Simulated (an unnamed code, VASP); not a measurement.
# As: VASP beside the unnamed code

```
As
1.0
    -1.64592    1.64592    1.64592
     1.64592   -1.64592    1.64592
     1.64592    1.64592   -1.64592
As
1
Cartesian
  0.0000 0.0000 0.0000
```

Alike in both runs: task single point; functional LDA; k mesh 13 × 13 × 13; occupations fermi-dirac, width 0.1 eV; non-collinear spin, spin-orbit coupling.

|  | VASP | unnamed code |
| --- | --- | --- |
| version | VASP 6.6.1 | unnamed code |
| potentials or method | VASP PAW LDA potentials, release 64 (As), cutoff 520 eV | plane waves (420 eV) with PAW, fully relativistic with spin-orbit coupling |
| valence electrons in the cell | 5 | 15 |

```csv
,VASP,unnamed code,unnamed code less VASP
net moment per atom (μB),0.00,0.00,0.000
```

LDA's correlation is that of Perdew and Zunger in VASP and of Perdew and Wang (1992) in the unnamed code. VASP's potentials hold 5 valence electrons a cell and the unnamed code's 15, so a difference there can come from the potentials and not from the codes.

Cost of the runs:

|  | VASP | unnamed code |
| --- | --- | --- |
| wall time | not given | 2.1 s |
| run on | 1 core | 2 threads |
| processor | AMD EPYC 7R43 (Zen 3) | Arm Neoverse V1 |
| launch command | `mpirun -np 1 vasp_ncl > vasp.out` | not recorded |

Each run was timed once on a host shared with other jobs, which can slow it. A run may also have computed things that aren't shown. The unnamed code was a development build.
